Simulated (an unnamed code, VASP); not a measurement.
## One calculation of TiO2, two programs

```
CELL_PARAMETERS angstrom
6.11228 -1.87083 0.00000
6.11228 1.87083 0.00000
-1.91538 0.00000 6.28649
ATOMIC_POSITIONS crystal
Ti 0.90007 0.90007 0.28960
Ti 0.19529 0.19529 0.28376
Ti 0.09993 0.09993 0.71040
Ti 0.80471 0.80471 0.71624
O 0.36193 0.36193 0.29340
O 0.26349 0.26349 0.65250
O 0.86719 0.86719 0.99529
O 0.73651 0.73651 0.34750
O 0.94165 0.94165 0.63002
O 0.13281 0.13281 0.00471
O 0.63807 0.63807 0.70660
O 0.05835 0.05835 0.36998
```

Alike in both runs: task single point; functional SVWN5; k mesh 8 × 8 × 4; occupations fermi-dirac, width 0.05 eV; no spin polarisation.

|  | VASP | unnamed code |
| --- | --- | --- |
| version | VASP 6.6.1 | unnamed code |
| potentials or method | VASP PAW PBE potentials, release 64 (Ti_sv, O) | unnamed-code PAW |
| plane-wave cutoff (eV) | 520 | 420 |
| valence electrons in the cell | 96 | 96 |

VASP gave:

```
gap on the k mesh at the Fermi level (eV)                     : 2.71
least direct gap on the mesh (eV)                             : 2.89
pressure (GPa)                                                : -7.3
traceless stress, the component that is largest in VASP (GPa) : 0.13
rms of the force components (eV/Å)                            : 0.067
```

What did the unnamed code give for the same quantities?

gap on the k mesh at the Fermi level (eV): 2.73; least direct gap on the mesh (eV): 2.92; pressure (GPa): -8.2; traceless stress, the component that is largest in VASP (GPa): 0.04; rms of the force components (eV/Å): 0.062.

VASP's potentials were made for PBE, not for SVWN5. Atom by atom the forces differ by 0.042 eV/Å (rms over components). The functional is the same, so the differences come from potentials, cutoffs and numerics.

Time and hardware:

- unnamed code: 15 s of wall time on 2 threads of an AMD EPYC 7B13 (Zen 3), started by `dft run input.yaml --threads 2 --pin off --max-ram 5120MiB --backend cpu --events-out ev --progress --plain --runs-dir out`.

Each run was timed once on a shared host, so it is rough. A time includes anything else that the run computed. The unnamed code was a development build. These times show the scale of the cost.
